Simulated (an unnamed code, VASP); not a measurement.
AgPd3Ru5Pt5Rh2: VASP beside the unnamed code

```
CELL_PARAMETERS angstrom
-3.91540 3.88574 -3.89569
3.91015 3.88389 3.89909
3.92194 -3.88914 -3.90563
ATOMIC_POSITIONS crystal
Ru 0.50500 0.75517 0.76474
Ru 0.99400 0.00107 0.98611
Ru 0.24813 0.49776 0.23720
Ru 0.49145 0.50517 0.00138
Ru 0.25062 0.73876 0.99232
Rh 0.00692 0.25928 0.76116
Rh 0.01036 0.50812 0.50930
Pd 0.74826 0.00004 0.24945
Pd 0.74672 0.74822 0.49878
Pd 0.99895 0.74640 0.24539
Ag 0.24796 0.25001 0.49776
Pt 0.25210 0.99992 0.75688
Pt 0.49854 0.99138 0.49788
Pt 0.75628 0.50782 0.75566
Pt 0.49676 0.25043 0.24638
Pt 0.75627 0.25129 0.00354
```

Alike in both runs: functional PBE; k mesh 3 × 3 × 3; occupations gaussian, width 0.1 eV; no spin polarisation.

The unnamed code relaxed the structure, and its values are those at the end. VASP's run is a single point on that final structure, the one shown.

|  | VASP | unnamed code |
| --- | --- | --- |
| version | VASP 6.6.1 | unnamed code |
| potentials or method | VASP PAW PBE potentials, release 64 (Ru_pv, Rh_pv, Pd, Ag, Pt) | scalar-relativistic, plane waves, PAW |
| plane-wave cutoff (eV) | 520 | 420 |
| valence electrons in the cell | 191 | 277 |

|  | VASP | unnamed code | unnamed code less VASP |
| --- | --- | --- | --- |
| gap on the k mesh at the Fermi level (eV) | none | none | - |
| pressure (GPa) | -0.3 | 0.0 | +0.30 |
| rms of the force components (eV/Å) | 0.005 | 0.003 | -0.0015 |

A gap of «none» marks a metal or a gap that the smearing closes. VASP's potentials hold 191 valence electrons a cell and the unnamed code's 277, so a difference there can come from the potentials and not from the codes.

The k mesh is coarse, so the values compare programs but aren't converged. Spin-orbit coupling is off throughout.

Run times:

|  | VASP | unnamed code |
| --- | --- | --- |
| wall time | not given | 127 s |
| run on | 1 core | 4 threads |
| processor | AMD EPYC 9R45 (Zen 5) | Intel Xeon Platinum 8259CL (Skylake/Cascade Lake) |
| launch command | `mpirun -np 1 vasp_std > vasp.out` | `dft run input.yaml --threads 4 --pin off --max-ram 9216MiB --backend cpu --events-out ev --progress --plain --runs-dir out` |

Each time is that of a single run on a shared host, so it is rough. The unnamed code's time covers its whole relaxation, of 6 steps. The unnamed code was a development build.
